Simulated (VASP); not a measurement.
Write the native input for VASP 6.6.1 that does the following.

```
Task                   : relaxation of cell and atoms
Functional             : LDA
Potentials or basis    : VASP PAW LDA potentials, release 64 (Zr_sv, Cu)
Cutoff                 : 600 eV
k mesh                 : 6 × 6 × 6
Occupations            : fermi-dirac, width 0.1 eV
Spin                   : no spin polarisation
Dipole correction      : no
Further INCAR settings : ALGO = Normal; EDIFF = 1e-07; IBRION = 2; EDIFFG = -0.03; NSW = 80; ISIF = 3
```

The structure of ZrCu lies in POSCAR:

```
ZrCu
1.0
    3.2526640000      0.0000000000      0.0000000000
    0.0000000000      3.2526640000      0.0000000000
    0.0000000000      0.0000000000      3.2526640000
Zr Cu
1 1
Direct
    0.5000000000      0.5000000000      0.5000000000
    0.0000000000      0.0000000000      0.0000000000
```

One way to write it, as run:

INCAR

```
PREC = Accurate ; ENCUT = 600
EDIFF = 1E-7 ; ISMEAR = -1
SIGMA = 0.1 ; LREAL = False
LASPH = True ; NELM = 120
ALGO = Normal ; ISIF = 3
LWAVE = False ; LCHARG = False
GGA = CA ; IBRION = 2
NSW = 80 ; EDIFFG = -0.03
GGA_COMPAT = False ; NELMIN = 4
```

KPOINTS

```
Automatic mesh
0
Gamma
  6 6 6
```

Potentials or basis: VASP PAW LDA potentials, release 64 (Zr_sv, Cu).

Launch:

```console
$ cat potpaw_LDA.64/Zr_sv/POTCAR potpaw_LDA.64/Cu/POTCAR > POTCAR
$ mpirun -np 1 vasp_std > vasp.out
```

Results of the run:

```
Relaxed volume                        : 16.37 Å³/atom
Relaxed cell                          : a = 3.199 Å, b = 3.199 Å, c = 3.199 Å, α = 90.00°, β = 90.00°, γ = 90.00°
Space group after relaxing (to 0.1 Å) : Pm-3m (No. 221)
Energy gained by relaxing             : 17.4 meV/atom
Ionic steps                           : 3
Pressure after relaxing               : -0.1 GPa
Band gap on the k mesh                : zero (an odd number of electrons rules out a gap without spin polarisation)
```

Run time: 44 s on 1 thread of Intel Xeon 8481C, with other jobs on the host, peak memory 0.16 GiB.
